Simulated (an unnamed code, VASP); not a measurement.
**TiOs: VASP beside the unnamed code**

```
CELL_PARAMETERS angstrom
3.04920 0.00000 0.00000
0.00000 3.04920 0.00000
0.00000 0.00000 3.08000
ATOMIC_POSITIONS crystal
Ti 0.50000 0.50000 0.50000
Os 0.00000 0.00000 0.00000
```

Change from the starting cell: equal xx and yy strain of -1 %, crystal datasets.

Alike in both runs: task electric field gradients; functional PBEsol; k mesh 13 × 13 × 13; occupations fermi-dirac, width 0.03 eV; no spin polarisation.

```csv
,VASP,unnamed code
version,VASP 6.6.1,unnamed code
potentials or method,"VASP PAW PBE potentials, release 64 (Ti_sv, Os), cutoff 520 eV","all-electron PAW with datasets made for the crystal, scalar-relativistic"
```

```tsv
	VASP	unnamed code	unnamed code less VASP
pressure (GPa)	0.6	0.6	+0.04
traceless stress, the component that is largest in VASP (GPa)	-2.33	-2.31	+0.014
size of Vzz on the site where it differs most (V/Å²)	27.0	30.4	+3.35
```

VASP's potentials were made for PBE, not for PBEsol. The unnamed code ran all-electron here, and VASP with PAW potentials.

Neither program's run includes spin-orbit coupling.

How long it took:

- unnamed code: 41 s of wall time on 1 thread of an Intel Xeon Platinum 8488C (Sapphire Rapids), started by `dft run input.yaml --threads 1 --pin off --max-ram 3072MiB --backend cpu --events-out ev --progress --plain --runs-dir out`.

Each time is that of a single run on a shared host, so it is rough. A time includes anything else that the run computed. The unnamed code was a development build.
